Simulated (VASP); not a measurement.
# K (Im-3m) in VASP: a series of runs

Runs on K. Level: PBEsol. Tasks: relaxation of cell and atoms.

Everything below comes from runs of VASP 6.6.1. Logs are shortened: lines on timing, memory, paths and dates and some standing lists are left out, and cuts for length are marked.

## (1) The cell of the first run

Symmetry: Im-3m, No. 229, cubic system. Conventional cell: a = 4.136 Å, b = 4.136 Å, c = 4.136 Å, α = 90.00°, β = 90.00°, γ = 90.00°. K (site symmetry m-3m) has 14 K at 3.58 to 4.14 Å within 4.7 Å.

## (2) Relaxation of cell and atoms, PBEsol, target pressure 9.1 GPa, at which the enthalpy is minimised

File INCAR:

```
PREC = Accurate
ENCUT = 500
EDIFF = 1E-7
ISMEAR = -1
SIGMA = 0.08
LREAL = F
LASPH = T
NELM = 120
ALGO = Normal
ISIF = 3
LWAVE = F
LCHARG = F
GGA = PS
IBRION = 2
NSW = 60
EDIFFG = -0.005
PSTRESS = 91.0
GGA_COMPAT = F
NELMIN = 4
```

File KPOINTS:

```
Automatic mesh
0
Gamma
  13 13 13
```

File POSCAR:

```
K
1.0
   -2.0679994987      2.0679994987      2.0679994987
    2.0679994987     -2.0679994987      2.0679994987
    2.0679994987      2.0679994987     -2.0679994987
K
1
Direct
    0.0000000000      0.0000000000      0.0000000000
```

Potentials or basis: VASP PAW PBE potentials, release 64 (K_sv).

Run with:

```console
$ cat potpaw_PBE.64/K_sv/POTCAR > POTCAR
$ mpirun -np 1 vasp_std > vasp.out
```

OUTCAR:

```text
PREC = Accurate
   ENCUT = 500
   EDIFF = 1E-7
   ISMEAR = -1
   LREAL = F
   LASPH = T
   NELM = 120
   ISIF = 3
   GGA = PS
   IBRION = 2
   NSW = 60
   EDIFFG = -0.005
   PSTRESS = 91.0
   NELMIN = 4

 ion  position               nearest neighbor table
   1  0.000  0.000  0.000-

  LATTYP: Found a body centered cubic cell.
 ALAT       =     4.1359989974

  Lattice vectors:

 A1 = (  -2.0679994987,   2.0679994987,   2.0679994987)
 A2 = (   2.0679994987,  -2.0679994987,   2.0679994987)
 A3 = (   2.0679994987,   2.0679994987,  -2.0679994987)

Analysis of symmetry for initial positions (statically):
=====================================================================
 Subroutine PRICEL returns:
 Original cell was already a primitive cell.

 Routine SETGRP: Setting up the symmetry group for a
 body centered cubic supercell.

 Subroutine GETGRP returns: Found 48 space group operations
 (whereof 48 operations were pure point group operations)
 out of a pool of 48 trial point group operations.

The static configuration has the point symmetry O_h .

Analysis of symmetry for dynamics (positions and initial velocities):
=====================================================================
 Subroutine PRICEL returns:
 Original cell was already a primitive cell.

 Routine SETGRP: Setting up the symmetry group for a
 body centered cubic supercell.

 Subroutine GETGRP returns: Found 48 space group operations
 (whereof 48 operations were pure point group operations)
 out of a pool of 48 trial point group operations.

The dynamic configuration has the point symmetry O_h .

 Subroutine INISYM returns: Found 48 space group operations
 (whereof 48 operations are pure point group operations),
 and found     1 'primitive' translations

----------------------------------------------------------------------------------------

                                     Primitive cell

  volume of cell :      35.3762

  direct lattice vectors                    reciprocal lattice vectors
    -2.067999499  2.067999499  2.067999499     0.000000000  0.241779556  0.241779556
     2.067999499 -2.067999499  2.067999499     0.241779556  0.000000000  0.241779556
     2.067999499  2.067999499 -2.067999499     0.241779556  0.241779556  0.000000000

  length of vectors
     3.581880202  3.581880202  3.581880202     0.341927927  0.341927927  0.341927927

  position of ions in fractional coordinates (direct lattice)
     0.000000000  0.000000000  0.000000000

  ion indices of the primitive-cell ions
   primitive index   ion index
                 1           1

----------------------------------------------------------------------------------------

 KPOINTS: Automatic mesh

Automatic generation of k-mesh.
 Grid dimensions read from file:
 generate k-points for:   13   13   13

 Generating k-lattice:

  Cartesian coordinates                     Fractional coordinates (reciprocal lattice)
     0.000000000  0.018598427  0.018598427     0.076923077  0.000000000  0.000000000
     0.018598427  0.000000000  0.018598427     0.000000000  0.076923077  0.000000000
     0.018598427  0.018598427  0.000000000     0.000000000  0.000000000  0.076923077

  Length of vectors
     0.026302148  0.026302148  0.026302148

  Shift w.r.t. Gamma in fractional coordinates (k-lattice)
     0.000000000  0.000000000  0.000000000

 Subroutine IBZKPT returns following result:
 ===========================================

 Found     84 irreducible k-points:

 Following reciprocal coordinates:
            Coordinates               Weight
  0.000000  0.000000  0.000000      1.000000
  0.076923  0.000000  0.000000     12.000000
  0.153846  0.000000  0.000000     12.000000
  0.230769  0.000000  0.000000     12.000000
[... 41 lines left out ...]
   EDIFFG = -.5E-02   stopping-criterion for IOM
   NSW    =     60    number of steps for IOM
   IBRION =      2    ionic relax: 0-MD 1-quasi-New 2-CG
   NFREE  =      1    steps in history (QN), initial steepest desc. (CG)
   ISIF   =      3    stress and relaxation
   ISYM   =      2    0-nonsym 1-usesym 2-fastsym
   POTIM  = 0.5000    time-step for ionic-motion
   TEBEG  =    0.0;   TEEND  =   0.0 temperature during run
   PSTRESS=   91.0 pullay stress
   NELECT =       9.0000    total number of electrons
   NUPDOWN=      -1.0000    fix difference up-down
   EMIN   =  10.00;   EMAX   =-10.00  energy-range for DOS
   EFERMI =   0.00;   METHOD = LEGACY
   ISMEAR =    -1;   SIGMA  =   0.08  broadening in eV -4-tet -1-fermi 0-gaus
   EFERMI_NEDOS =   21; number of points for ismear=-14 and -15
   IALGO  =     38    algorithm
   IMIX   =      4    mixing-type and parameters
     AMIX     =   0.40;   BMIX     =  1.00
     AMIX_MAG =   1.60;   BMIX_MAG =  1.00
  volume/ion in A,a.u.               =      35.38       238.73
  Fermi-wavevector in a.u.,A,eV,Ry     =   1.037334  1.960277 14.640707  1.076062
  Thomas-Fermi vector in A             =   2.171767
   LORBIT       =      0    0 simple, 1 ext, 2 COOP (PROOUT), +10 PAW based schemes
   GGA     = PS    functional components
   LHFCALC =     F    Hartree Fock is set to
   AEXX    =    0.0000 exact exchange contribution
   IVDW    =     0    specifies the selected vdW correction
   LEPSILON=     F    determine dielectric tensor
   LRPA    =     F    only Hartree local field effects (RPA)
 conjugate gradient relaxation of ions
 non-spin polarized calculation
  energy-cutoff  :      500.00
  volume of cell :       35.38
 maximum number of plane-waves:       935
 NGX is ok and might be reduce to    28

--------------------------------------- Ionic step        1  -------------------------------------------

 number of electron       9.0000001 magnetization

 Free energy of the ion-electron system (eV)
  ---------------------------------------------------
  ext. energy  EPLUGINS =         0.00000000
  ---------------------------------------------------
  free energy    TOTEN  =        -0.54598017 eV

  energy without entropy =       -0.53113714  energy(sigma->0) =       -0.53855866

------------------------ aborting loop because EDIFF is reached ----------------------------------------

  FORCE on cell =-STRESS in cart. coord.  units (eV):
  Direction    XX          YY          ZZ          XY          YZ          ZX
  --------------------------------------------------------------------------------------
  -------------------------------------------------------------------------------------
  Total        2.0279156      2.0279156      2.0279156      0.0000000      0.0000000      0.0000000
  in kB       91.8436605     91.8436605     91.8436605      0.0000000      0.0000000      0.0000000
  external PRESSURE =       0.8436605 kB  Pullay stress =      91.0000000 kB

 VOLUME and BASIS-vectors are now :
 -----------------------------------------------------------------------------
  energy-cutoff  :      500.00
  volume of cell :       35.38
      direct lattice vectors                 reciprocal lattice vectors
    -2.067999499  2.067999499  2.067999499     0.000000000  0.241779556  0.241779556
     2.067999499 -2.067999499  2.067999499     0.241779556  0.000000000  0.241779556
     2.067999499  2.067999499 -2.067999499     0.241779556  0.241779556  0.000000000

 POSITION                                       TOTAL-FORCE (eV/Angst)
 -----------------------------------------------------------------------------------
      0.00000      0.00000      0.00000        -0.000000     -0.000000      0.000000
 -----------------------------------------------------------------------------------
    total drift:                               -0.000000     -0.000000     -0.000000

  FREE ENERGIE OF THE ION-ELECTRON SYSTEM (eV)
  ---------------------------------------------------
  free  energy   TOTEN  =        -0.5459801744 eV

  energy  without entropy=       -0.5311371405  energy(sigma->0) =       -0.53855866

  enthalpy is  TOTEN    =         1.4633073544 eV   P V=        2.0092875288

--------------------------------------- Ionic step        2  -------------------------------------------

 number of electron       9.0000001 magnetization

 Free energy of the ion-electron system (eV)
  ---------------------------------------------------
  ext. energy  EPLUGINS =         0.00000000
  ---------------------------------------------------
  free energy    TOTEN  =        -0.55142896 eV

  energy without entropy =       -0.53659873  energy(sigma->0) =       -0.54401384

 E-fermi :   2.2266     XC(G=0):  -7.9029

 val. band max:        2.2212696726   @ k =  -0.3077   0.3077   0.3077
 cond. band min:       2.2512615522   @ k =  -0.4615   0.4615   0.0769
 fundamental gap:      0.0299918796
 Fermi energy:         2.2265865772

 k-point     1 :       0.0000    0.0000    0.0000
  band No.  band energies     occupation
      1     -29.8323      2.00000
      2     -13.0749      2.00000
      3     -13.0749      2.00000
      4     -13.0749      2.00000
      5      -1.0906      2.00000
      6       6.8654      0.00000
      7       6.8654      0.00000
      8       6.8654      0.00000
[... 243 lines left out ...]
 k-point    24 :       0.2308    0.0769    0.0769
  band No.  band energies     occupation
      1     -29.7612      2.00000
      2     -13.5660      2.00000
      3     -13.2149      2.00000
      4     -13.1147      2.00000
      5       1.0945      2.00000
      6       4.7160      0.00000
      7       5.2190      0.00000
      8       8.5113      0.00000

 [... further k-points ...]
[... 5 lines left out ...]
  --------------------------------------------------------------------------------------
  -------------------------------------------------------------------------------------
  Total        2.0163048      2.0163048      2.0163048     -0.0000000     -0.0000000      0.0000000
  in kB       91.0720607     91.0720607     91.0720607     -0.0000000     -0.0000000      0.0000000
  external PRESSURE =       0.0720607 kB  Pullay stress =      91.0000000 kB

 VOLUME and BASIS-vectors are now :
 -----------------------------------------------------------------------------
  energy-cutoff  :      500.00
  volume of cell :       35.47
      direct lattice vectors                 reciprocal lattice vectors
    -2.069857945  2.069857945  2.069857945     0.000000000  0.241562471  0.241562471
     2.069857945 -2.069857945  2.069857945     0.241562471  0.000000000  0.241562471
     2.069857945  2.069857945 -2.069857945     0.241562471  0.241562471  0.000000000

 POSITION                                       TOTAL-FORCE (eV/Angst)
 -----------------------------------------------------------------------------------
      2.06986      2.06986      2.06986        -0.000000      0.000000      0.000000
 -----------------------------------------------------------------------------------
    total drift:                                0.000000      0.000000      0.000000

  FREE ENERGIE OF THE ION-ELECTRON SYSTEM (eV)
  ---------------------------------------------------
  free  energy   TOTEN  =        -0.5514289565 eV

  energy  without entropy=       -0.5365987270  energy(sigma->0) =       -0.54401384

  enthalpy is  TOTEN    =         1.4632804931 eV   P V=        2.0147094496

 reached required accuracy - stopping structural energy minimisation
```

Wall time 43 s (1 thread of Intel Xeon 8481C, shared host); peak memory 0.17 GiB.

What came out:

```
Free energy                                                : -0.5514 eV
Relaxed volume                                             : 35.47 Å³/atom
Relaxed cell                                               : a = 3.585 Å, b = 3.585 Å, c = 3.585 Å, α = 109.47°, β = 109.47°, γ = 109.47°
Space group after relaxing (to 0.1 Å)                      : Im-3m (No. 229)
Energy change on relaxing (the run minimises the enthalpy) : -5.4 meV/atom
Ionic steps                                                : 2
Pressure after relaxing                                    : 9.1 GPa
Band gap on the k mesh                                     : zero (an odd number of electrons rules out a gap without spin polarisation)
```

The path:
| step | energy change (eV) | largest force (eV/Å) | pressure (GPa) | volume (Å³) |
| --- | --- | --- | --- | --- |
| 1 | 0.0000 | 0.0000 | 9.18 | 35.38 |
| 2 | -0.0054 | 0.0000 | 9.11 | 35.47 |

Final structure:
```
CELL_PARAMETERS angstrom
-2.06986 2.06986 2.06986
2.06986 -2.06986 2.06986
2.06986 2.06986 -2.06986
ATOMIC_POSITIONS crystal
K 0.00000 0.00000 0.00000
```

Caveat: the cell is relaxed towards a set pressure, so the run minimises the enthalpy, not the energy; the PAW data sets were made with another functional, which shifts forces and pressure a little.

## (3) Relaxation of cell and atoms, PBEsol, target pressure 9.1 GPa, at which the enthalpy is minimised

This run uses another cell than the first one, of 35.45 Å³/atom.

Changes to INCAR since step 2:

```diff
@@ -14,3 +14,3 @@
 IBRION = 2
-NSW = 60
+NSW = 32
 EDIFFG = -0.005
```

KPOINTS is that of step 2.

File POSCAR:

```
K
1.0
   -2.0694826806      2.0694826806      2.0694826806
    2.0694826806     -2.0694826806      2.0694826806
    2.0694826806      2.0694826806     -2.0694826806
K
1
Direct
    0.0000000000      0.0000000000      0.0000000000
```

Potentials or basis: VASP PAW PBE potentials, release 64 (K_sv).

Run with:

```console
$ cat potpaw_PBE.64/K_sv/POTCAR > POTCAR
$ mpirun -np 1 vasp_std > vasp.out
```

Wall time 30 s (1 thread of Intel Xeon 8481C, shared host); peak memory 0.16 GiB.

It converged, with:

```
Free energy             : -0.5503 eV
Pressure after relaxing : 9.1 GPa
Band gap on the k mesh  : zero (an odd number of electrons rules out a gap without spin polarisation)
```

Final structure:
```
K
1.0
    -2.06948    2.06948    2.06948
     2.06948   -2.06948    2.06948
     2.06948    2.06948   -2.06948
K
1
Cartesian
  0.0000 0.0000 0.0000
```

Levels at points of the mesh, in eV from the Fermi level:
```tsv
k point	band 1	band 2	band 3	band 4	band 5	band 6	band 7	band 8
(0.00, 0.00, 0.00)	-32.06	-15.30	-15.30	-15.30	-3.32	4.64	4.64	4.64
```

Caveat: the cell is relaxed towards a set pressure, so the run minimises the enthalpy, not the energy; the PAW data sets were made with another functional, which shifts forces and pressure a little.

The gap in the log of VASP goes by the Fermi energy; the results here count the filled bands.